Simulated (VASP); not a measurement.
# ZnO (P6_3mc) in VASP: a series of runs

Runs on ZnO. Level: LDA. Tasks: single point.

All numbers are computed with VASP 6.6.1; they aren't measurements. Logs are shortened: lines on timing, memory, paths and dates and some standing lists are left out, and cuts for length are marked.

**1. The cell of the first run**

The structure is hexagonal, space group P6_3mc (No. 186). Conventional cell: a = 3.136 Å, b = 3.136 Å, c = 5.589 Å, α = 90.00°, β = 90.00°, γ = 120.00°. Zn (site symmetry 3m) has 4 O at 1.93 to 2.12 Å within 2.6 Å. Within 2.6 Å of O (site symmetry 3m) lie 4 Zn at 1.93 to 2.12 Å.

**2. Single point, LDA**

Input file INCAR:

```
PREC = Accurate ; ENCUT = 600
EDIFF = 1E-6 ; ISMEAR = 0
SIGMA = 0.05 ; LREAL = F
LASPH = T ; NELM = 120
ALGO = Normal ; ISIF = 2
LWAVE = F ; LCHARG = T
LELF = T ; LVHAR = T
NBANDS = 26 ; GGA_COMPAT = F
```

Input file KPOINTS:

```
Automatic mesh
0
Gamma
  7 7 4
```

Input file POSCAR:

```
ZnO
1.0
    3.1358663144      0.0000000000      0.0000000000
   -1.5679331572      2.7157398885      0.0000000000
    0.0000000000      0.0000000000      5.5891603193
Zn O
2 2
Direct
    0.3333333333      0.6666666667      0.5000000000
    0.6666666667      0.3333333333      0.0000000000
    0.6666666667      0.3333333333      0.3790100000
    0.3333333333      0.6666666667      0.8790100000
```

Potentials or basis: VASP PAW LDA potentials, release 64 (Zn, O).

The run is started by

```console
cat potpaw_LDA.64/Zn/POTCAR potpaw_LDA.64/O/POTCAR > POTCAR
mpirun -np 1 vasp_std > vasp.out
```

OUTCAR:

```text
PREC = Accurate
   ENCUT = 600
   EDIFF = 1E-6
   ISMEAR = 0
   LREAL = F
   LASPH = T
   NELM = 120
   ISIF = 2

 ion  position               nearest neighbor table
   1  0.333  0.667  0.500-   3 1.93   3 1.93   3 1.93   4 2.12
   2  0.667  0.333  0.000-   4 1.93   4 1.93   4 1.93   3 2.12
   3  0.667  0.333  0.379-   1 1.93   1 1.93   1 1.93   2 2.12
   4  0.333  0.667  0.879-   2 1.93   2 1.93   2 1.93   1 2.12

  LATTYP: Found a hexagonal cell.
 ALAT       =     3.1358663144
 C/A-ratio  =     1.7823337346

  Lattice vectors:

 A1 = (   3.1358663144,   0.0000000000,   0.0000000000)
 A2 = (  -1.5679331572,   2.7157398885,   0.0000000000)
 A3 = (   0.0000000000,   0.0000000000,   5.5891603193)

Analysis of symmetry for initial positions (statically):
=====================================================================
 Subroutine PRICEL returns:
 Original cell was already a primitive cell.

 Routine SETGRP: Setting up the symmetry group for a
 hexagonal supercell.

 Subroutine GETGRP returns: Found 12 space group operations
 (whereof  6 operations were pure point group operations)
 out of a pool of 24 trial point group operations.

The static configuration has the point symmetry C_3v.
 The point group associated with its full space group is C_6v.

Analysis of symmetry for dynamics (positions and initial velocities):
=====================================================================
 Subroutine PRICEL returns:
 Original cell was already a primitive cell.

 Routine SETGRP: Setting up the symmetry group for a
 hexagonal supercell.

 Subroutine GETGRP returns: Found 12 space group operations
 (whereof  6 operations were pure point group operations)
 out of a pool of 24 trial point group operations.

The dynamic configuration has the point symmetry C_3v.
 The point group associated with its full space group is C_6v.

 Subroutine INISYM returns: Found 12 space group operations
 (whereof  6 operations are pure point group operations),
 and found     1 'primitive' translations

----------------------------------------------------------------------------------------

                                     Primitive cell

  volume of cell :      47.5984

  direct lattice vectors                    reciprocal lattice vectors
     3.135866314  0.000000000  0.000000000     0.318891145  0.184111889  0.000000000
    -1.567933157  2.715739888  0.000000000     0.000000000  0.368223777  0.000000000
     0.000000000  0.000000000  5.589160319     0.000000000  0.000000000  0.178917752

  length of vectors
     3.135866314  3.135866312  5.589160319     0.368223777  0.368223777  0.178917752

  position of ions in fractional coordinates (direct lattice)
     0.333333333  0.666666667  0.500000000
     0.666666667  0.333333333  0.000000000
     0.666666667  0.333333333  0.379010000
     0.333333333  0.666666667  0.879010000

  ion indices of the primitive-cell ions
   primitive index   ion index
                 1           1
                 2           2
                 3           3
                 4           4

----------------------------------------------------------------------------------------

 KPOINTS: Automatic mesh

Automatic generation of k-mesh.
 Grid dimensions read from file:
 generate k-points for:    7    7    4

 Generating k-lattice:

  Cartesian coordinates                     Fractional coordinates (reciprocal lattice)
     0.045555878  0.026301698  0.000000000     0.142857143  0.000000000  0.000000000
     0.000000000  0.052603397  0.000000000     0.000000000  0.142857143  0.000000000
     0.000000000  0.000000000  0.044729438     0.000000000  0.000000000  0.250000000

  Length of vectors
     0.052603397  0.052603397  0.044729438

  Shift w.r.t. Gamma in fractional coordinates (k-lattice)
     0.000000000  0.000000000  0.000000000

 Subroutine IBZKPT returns following result:
 ===========================================

 Found     24 irreducible k-points:

 Following reciprocal coordinates:
            Coordinates               Weight
  0.000000  0.000000  0.000000      1.000000
  0.142857  0.000000  0.000000      6.000000
  0.285714  0.000000  0.000000      6.000000
  0.428571  0.000000  0.000000      6.000000
  0.142857  0.142857  0.000000      6.000000
  0.285714  0.142857  0.000000     12.000000
[... 16 lines left out ...]
  0.428571  0.142857  0.500000      6.000000
  0.285714  0.285714  0.500000      6.000000
   k-points           NKPTS =     24   k-points in BZ     NKDIM =     24   number of bands    NBANDS=     26
   number of dos      NEDOS =    301   number of ions     NIONS =      4
   total plane-waves  NPLWV =  37632
   dimension x,y,z NGX =    28 NGY =   28 NGZ =   48
   dimension x,y,z NGXF=    56 NGYF=   56 NGZF=   96
   ions per type =               2   2
   NGX,Y,Z   is equivalent  to a cutoff of  14.84, 14.84, 14.28 a.u.
   NGXF,Y,Z  is equivalent  to a cutoff of  29.69, 29.69, 28.55 a.u.
 SYSTEM =  unknown system
   PREC   = accura    normal or accurate (medium, high low for compatibility)
   ISTART =      0    job   : 0-new  1-cont  2-samecut
   ICHARG =      2    charge: 1-file 2-atom 10-const
   ISPIN  =      1    spin polarized calculation?
   LNONCOLLINEAR =      F non collinear calculations
   LSORBIT =      F    spin-orbit coupling
   LASPH  =      T    aspherical Exc in radial PAW
   ENCUT  =  600.0 eV  44.10 Ry    6.64 a.u.   6.26  6.26 11.16*2*pi/ulx,y,z
   NELM   =    120;   NELMIN=  2; NELMDL= -5     # of ELM steps
   EDIFF  = 0.1E-05   stopping-criterion for ELM
   LREAL  =      F    real-space projection
   EDIFFG = 0.1E-04   stopping-criterion for IOM
   NSW    =      0    number of steps for IOM
   IBRION =     -1    ionic relax: 0-MD 1-quasi-New 2-CG
   NFREE  =      0    steps in history (QN), initial steepest desc. (CG)
   ISIF   =      2    stress and relaxation
   ISYM   =      2    0-nonsym 1-usesym 2-fastsym
   POTIM  = 0.5000    time-step for ionic-motion
   TEBEG  =    0.0;   TEEND  =   0.0 temperature during run
   PSTRESS=    0.0 pullay stress
   NELECT =      36.0000    total number of electrons
   NUPDOWN=      -1.0000    fix difference up-down
   EMIN   =  10.00;   EMAX   =-10.00  energy-range for DOS
   EFERMI =   0.00;   METHOD = LEGACY
   ISMEAR =     0;   SIGMA  =   0.05  broadening in eV -4-tet -1-fermi 0-gaus
   EFERMI_NEDOS =   21; number of points for ismear=-14 and -15
   IALGO  =     38    algorithm
   IMIX   =      4    mixing-type and parameters
     AMIX     =   0.40;   BMIX     =  1.00
     AMIX_MAG =   1.60;   BMIX_MAG =  1.00
  volume/ion in A,a.u.               =      11.90        80.30
  Fermi-wavevector in a.u.,A,eV,Ry     =   1.491574  2.818667 30.270160  2.224794
  Thomas-Fermi vector in A             =   2.604212
   LORBIT       =      0    0 simple, 1 ext, 2 COOP (PROOUT), +10 PAW based schemes
   GGA     = CA    functional components
   LHFCALC =     F    Hartree Fock is set to
   AEXX    =    0.0000 exact exchange contribution
   IVDW    =     0    specifies the selected vdW correction
   LEPSILON=     F    determine dielectric tensor
   LRPA    =     F    only Hartree local field effects (RPA)
 non-spin polarized calculation
 Gauss-broadening in eV      SIGMA  =   0.05
  energy-cutoff  :      600.00
  volume of cell :       47.60
 maximum number of plane-waves:      1598
 NGX is ok and might be reduce to    28

 number of electron      36.0000015 magnetization

 Free energy of the ion-electron system (eV)
  ---------------------------------------------------
  ext. energy  EPLUGINS =         0.00000000
  ---------------------------------------------------
  free energy    TOTEN  =       -20.92930331 eV

  energy without entropy =      -20.92930331  energy(sigma->0) =      -20.92930331

 E-fermi :   1.2899     XC(G=0): -11.4615

 val. band max:        1.0015572255   @ k =   0.0000   0.0000   0.0000
 cond. band min:       1.5268824245   @ k =   0.0000   0.0000   0.0000
 fundamental gap:      0.5253251991
 Fermi energy:         1.2899066885

 k-point     1 :       0.0000    0.0000    0.0000
  band No.  band energies     occupation
      1     -16.9605      2.00000
      2     -16.3587      2.00000
      3      -5.0625      2.00000
      4      -4.9776      2.00000
      5      -4.9776      2.00000
      6      -4.9050      2.00000
[... 18 lines left out ...]
     25      15.6021      0.00000
     26      15.6021      0.00000

 k-point     2 :       0.1429    0.0000    0.0000
  band No.  band energies     occupation
      1     -16.8314      2.00000
      2     -16.2817      2.00000
      3      -5.1158      2.00000
      4      -4.9049      2.00000
      5      -4.8847      2.00000
      6      -4.8507      2.00000
[... 18 lines left out ...]
     25      14.6392      0.00000
     26      15.6939      0.00000

 k-point     3 :       0.2857    0.0000    0.0000
  band No.  band energies     occupation
      1     -16.5184      2.00000
      2     -16.1141      2.00000
      3      -5.3097      2.00000
      4      -4.9574      2.00000
      5      -4.7609      2.00000
      6      -4.5573      2.00000
[... 18 lines left out ...]
     25      14.6800      0.00000
     26      15.1130      0.00000

 k-point     4 :       0.4286    0.0000    0.0000
  band No.  band energies     occupation
      1     -16.2244      2.00000
      2     -16.0032      2.00000
      3      -5.2793      2.00000
      4      -5.0619      2.00000
      5      -4.6790      2.00000
      6      -4.2863      2.00000
[... 18 lines left out ...]
     25      14.2635      0.00000
     26      15.5191      0.00000
[... 496 lines left out ...]
      1     -16.1596      2.00000
      2     -16.1596      2.00000
      3      -5.2203      2.00000
      4      -5.2203      2.00000
      5      -4.6088      2.00000
      6      -4.6088      2.00000
[... 18 lines left out ...]
     25      14.5140      0.00000
     26      14.5140      0.00000

 k-point    23 :       0.4286    0.1429    0.5000
  band No.  band energies     occupation
      1     -16.0548      2.00000
      2     -16.0548      2.00000
      3      -5.1755      2.00000
      4      -5.1755      2.00000
      5      -4.5365      2.00000
      6      -4.5365      2.00000
[... 18 lines left out ...]
     25      14.9484      0.00000
     26      14.9484      0.00000

 k-point    24 :       0.2857    0.2857    0.5000
  band No.  band energies     occupation
      1     -16.0318      2.00000
      2     -16.0318      2.00000
      3      -4.9540      2.00000
      4      -4.9540      2.00000
      5      -4.6548      2.00000
      6      -4.6548      2.00000
[... 18 lines left out ...]
     25      15.3621      0.00000
     26      15.3621      0.00000

------------------------ aborting loop because EDIFF is reached ----------------------------------------

  FORCE on cell =-STRESS in cart. coord.  units (eV):
  Direction    XX          YY          ZZ          XY          YZ          ZX
  --------------------------------------------------------------------------------------
  -------------------------------------------------------------------------------------
  Total        0.6522250      0.6522250     -5.1361211      0.0000000      0.0000000      0.0000000
  in kB       21.9541062     21.9541062   -172.8835042      0.0000000      0.0000000      0.0000000
  external PRESSURE =     -42.9917639 kB  Pullay stress =       0.0000000 kB

 VOLUME and BASIS-vectors are now :
 -----------------------------------------------------------------------------
  energy-cutoff  :      600.00
  volume of cell :       47.60
      direct lattice vectors                 reciprocal lattice vectors
     3.135866314  0.000000000  0.000000000     0.318891145  0.184111889  0.000000000
    -1.567933157  2.715739888  0.000000000     0.000000000  0.368223777  0.000000000
     0.000000000  0.000000000  5.589160319     0.000000000  0.000000000  0.178917752

 POSITION                                       TOTAL-FORCE (eV/Angst)
 -----------------------------------------------------------------------------------
     -0.00000      1.81049      2.79458        -0.000000      0.000000      0.501907
      1.56793      0.90525      0.00000         0.000000     -0.000000      0.501907
      1.56793      0.90525      2.11835        -0.000000      0.000000     -0.501907
     -0.00000      1.81049      4.91293        -0.000000      0.000000     -0.501907
 -----------------------------------------------------------------------------------
    total drift:                               -0.000000     -0.000000     -0.000192

  FREE ENERGIE OF THE ION-ELECTRON SYSTEM (eV)
  ---------------------------------------------------
  free  energy   TOTEN  =       -20.9293033060 eV

  energy  without entropy=      -20.9293033060  energy(sigma->0) =      -20.92930331
```

Run time: 59 s. Hardware: 1 thread of Intel Xeon (Emerald Rapids), shared host; peak memory 0.17 GiB.

Results:

```
Free energy            : -20.9293 eV
Pressure               : -4.3 GPa
Largest force          : 0.502 eV/Å
Band gap on the k mesh : 0.53 eV
```

Forces in eV/Å, atoms in the order of the input:
```
Zn   0.000  0.000  0.502
Zn   0.000  0.000  0.502
O    0.000  0.000 -0.502
O    0.000  0.000 -0.502
```

Stress tensor (GPa, compression positive):
```
  2.20   0.00   0.00
  0.00   2.20   0.00
  0.00   0.00 -17.29
```

Caveat: the stress differs along the axes, from -17 to 2 GPa; semilocal functionals underestimate gaps, and a narrow one can read as zero.

**3. Single point, LDA**

Input file INCAR:

```
PREC = Accurate ; ENCUT = 600
EDIFF = 1E-6 ; ISMEAR = 0
SIGMA = 0.05 ; LREAL = False
LASPH = True ; NELM = 120
ALGO = Normal ; ISIF = 2
LWAVE = False ; LCHARG = False
NBANDS = 26 ; GGA_COMPAT = False
```

KPOINTS is that of step 2.

Input file POSCAR:

```
ZnO
1.0
    3.2096783391      0.0000000000      0.0000000000
   -1.6048391695      2.7796629769      0.0000000000
    0.0000000000      0.0000000000      5.3350516002
Zn O
2 2
Direct
    0.3333333333      0.6666666667      0.5000000000
    0.6666666667      0.3333333333      0.0000000000
    0.6666666667      0.3333333333      0.3790100000
    0.3333333333      0.6666666667      0.8790100000
```

Potentials or basis: VASP PAW LDA potentials, release 64 (Zn, O).

The run is started by

```console
cat potpaw_LDA.64/Zn/POTCAR potpaw_LDA.64/O/POTCAR > POTCAR
mpirun -np 1 vasp_std > vasp.out
```

It took 28 s on 1 thread of Intel Xeon 8481C, shared host; peak memory 0.17 GiB.

The run converged. Its results:

```
Free energy            : -21.1089 eV
Pressure               : -6.1 GPa
Largest force          : 0.203 eV/Å
Band gap on the k mesh : 0.69 eV
```

Forces in eV/Å, atoms in the order of the input:
```
Zn   0.000  0.000  0.203
Zn   0.000  0.000  0.203
O    0.000  0.000 -0.203
O    0.000  0.000 -0.203
```

Stress tensor (GPa, compression positive):
```
 -4.03   0.00   0.00
  0.00  -4.03   0.00
  0.00   0.00 -10.19
```

Levels at points of the mesh, in eV from the valence-band top:
```csv
k point,band 16,band 17,band 18,band 19,band 20,band 21
"(0.00, 0.00, 0.00)",-0.17,0.00,0.00,0.69,5.17,7.76
"(0.00, 0.00, 0.50)",-0.36,-0.36,-0.36,3.32,3.32,9.63
```

Caveat: the stress differs along the axes, from -10 to -4 GPa; semilocal functionals underestimate gaps, and a narrow one can read as zero. Expect the measured gap to be larger: semilocal functionals such as LDA lack the derivative discontinuity.

**4. Single point, LDA**

Input file INCAR:

```
ALGO     = Normal         # electronic algorithm
EDIFF    = 1E-6           # SCF threshold, eV
ENCUT    = 600            # plane-wave cutoff, eV
GGA      = CA             # functional
GGA_COMPAT= False        
ISIF     = 2              # what is computed and relaxed
ISMEAR   = 0              # smearing method
LASPH    = True           # aspherical terms in the spheres
LCHARG   = False          # write CHGCAR
LREAL    = False          # projectors in reciprocal space
LWAVE    = False          # write WAVECAR
NBANDS   = 26             # bands
NELM     = 120            # most SCF steps
PREC     = Accurate       # precision mode
SIGMA    = 0.05           # smearing width, eV
```

Input file KPOINTS:

```
k-points
0
Gamma
  7 7 4
```

Input file POSCAR:

```
ZnO
1.0
    3.2493080000      0.0000000000      0.0000000000
   -1.6246540000      2.8139832700      0.0000000000
    0.0000000000      0.0000000000      5.2057090000
Zn O
2 2
Direct
    0.3333333333      0.6666666667      0.5000000000
    0.6666666667      0.3333333333      0.0000000000
    0.6666666667      0.3333333333      0.3790100000
    0.3333333333      0.6666666667      0.8790100000
```

The run is started by

```console
cat potpaw_LDA.64/Zn/POTCAR potpaw_LDA.64/O/POTCAR > POTCAR
mpirun -np 1 vasp_std > vasp.out
```

Run time: 30 s. Hardware: 1 thread of Intel Xeon 8481C, shared host; peak memory 0.17 GiB.

Results (log left out):

- Free energy: -21.1252 eV
- Pressure: -6.3 GPa
- Largest force: 0.056 eV/Å
- Band gap on the k mesh: 0.74 eV

Forces on the atoms (eV/Å):
```
Zn   0.000  0.000 -0.056
Zn   0.000  0.000 -0.056
O    0.000  0.000  0.056
O    0.000  0.000  0.056
```

Stress tensor (GPa, compression positive):
```
-6.88  0.00  0.00
 0.00 -6.88  0.00
 0.00  0.00 -5.10
```

Levels at points of the mesh, in eV from the valence-band top:
```csv
k point,band 15,band 16,band 17,band 18,band 19,band 20,band 21,band 22
"(0.00, 0.00, 0.00)",-0.82,-0.07,0.00,0.00,0.74,5.09,8.13,12.64
"(0.00, 0.00, 0.50)",-0.41,-0.41,-0.41,-0.41,3.39,3.39,9.93,9.93
```

Caveat: the cell stands under tension; semilocal functionals underestimate gaps, and a narrow one can read as zero.

**5. Single point, LDA**

Input file INCAR:

```
SYSTEM = ZnO
  ALGO = Normal
  EDIFF = 1E-6
  ENCUT = 600
  GGA_COMPAT = .FALSE.
  ISIF = 2
  ISMEAR = 0
  LASPH = .TRUE.
  LCHARG = .FALSE.
  LREAL = .FALSE.
  LWAVE = .FALSE.
  NBANDS = 26
  NELM = 120
  PREC = Accurate
  SIGMA = 0.05
```

Input file KPOINTS:

```
k-points
0
G
  7 7 4
  0 0 0
```

Input file POSCAR:

```
ZnO
1.0
    3.1719139119      0.0000000000      0.0000000000
   -1.5859569560      2.7469580237      0.0000000000
    0.0000000000      0.0000000000      5.4628448144
Zn O
2 2
Direct
    0.3333333333      0.6666666667      0.5000000000
    0.6666666667      0.3333333333      0.0000000000
    0.6666666667      0.3333333333      0.3790100000
    0.3333333333      0.6666666667      0.8790100000
```

The run is started by

```console
cat potpaw_LDA.64/Zn/POTCAR potpaw_LDA.64/O/POTCAR > POTCAR
mpirun -np 1 vasp_std > vasp.out
```

Run time: 23 s. Hardware: 1 thread of Intel Xeon 8481C, shared host; peak memory 0.17 GiB.

It converged, with:

```
Free energy            : -21.0406 eV
Pressure               : -5.4 GPa
Largest force          : 0.382 eV/Å
Band gap on the k mesh : 0.61 eV
```

Forces in eV/Å, atoms in the order of the input:
```
Zn   0.000  0.000  0.382
Zn   0.000  0.000  0.382
O    0.000  0.000 -0.382
O    0.000  0.000 -0.382
```

Stress tensor (GPa, compression positive):
```
 -1.00   0.00   0.00
  0.00  -1.00   0.00
  0.00   0.00 -14.19
```

Levels at points of the mesh, in eV from the valence-band top:
```
           k point  band 15  band 16  band 17  band 18  band 19  band 20  band 21  band 22
(0.00, 0.00, 0.00)    -0.65    -0.28     0.00     0.00     0.61     5.24     7.43    12.51
(0.00, 0.00, 0.50)    -0.32    -0.32    -0.32    -0.32     3.24     3.24     9.36     9.36
```

Caveat: the stress differs along the axes, from -14 to -1 GPa; semilocal functionals underestimate gaps, and a narrow one can read as zero.

**6. Summary**

| cell | gap on the mesh (eV) | pressure (GPa) | largest force (eV/Å) |
| --- | --- | --- | --- |
| a = 3.136, b = 3.136, c = 5.589 Å, angles 90.0, 90.0, 120.0°, 4 atoms | 0.53 | -4.3 | 0.50 |
| a = 3.210, b = 3.210, c = 5.335 Å, angles 90.0, 90.0, 120.0°, 4 atoms | 0.69 | -6.1 | 0.20 |
| a = 3.249, b = 3.249, c = 5.206 Å, angles 90.0, 90.0, 120.0°, 4 atoms | 0.74 | -6.3 | 0.06 |
| a = 3.172, b = 3.172, c = 5.463 Å, angles 90.0, 90.0, 120.0°, 4 atoms | 0.61 | -5.4 | 0.38 |

Alike in all rows: task single point; level LDA; potentials or basis VASP PAW LDA potentials, release 64 (Zn, O); no spin polarisation; k mesh 7 × 7 × 4; cutoff (eV) 600; smearing gaussian 0.05 eV.

Caveats: semilocal functionals underestimate gaps, and a narrow one can read as zero; the stress differs along the axes, from -17 to 2 GPa (at least some runs); the stress differs along the axes, from -10 to -4 GPa (at least some runs); the cell stands under tension (at least some runs); the stress differs along the axes, from -14 to -1 GPa (at least some runs).

Absolute energies hang on the potentials; compare differences alone.
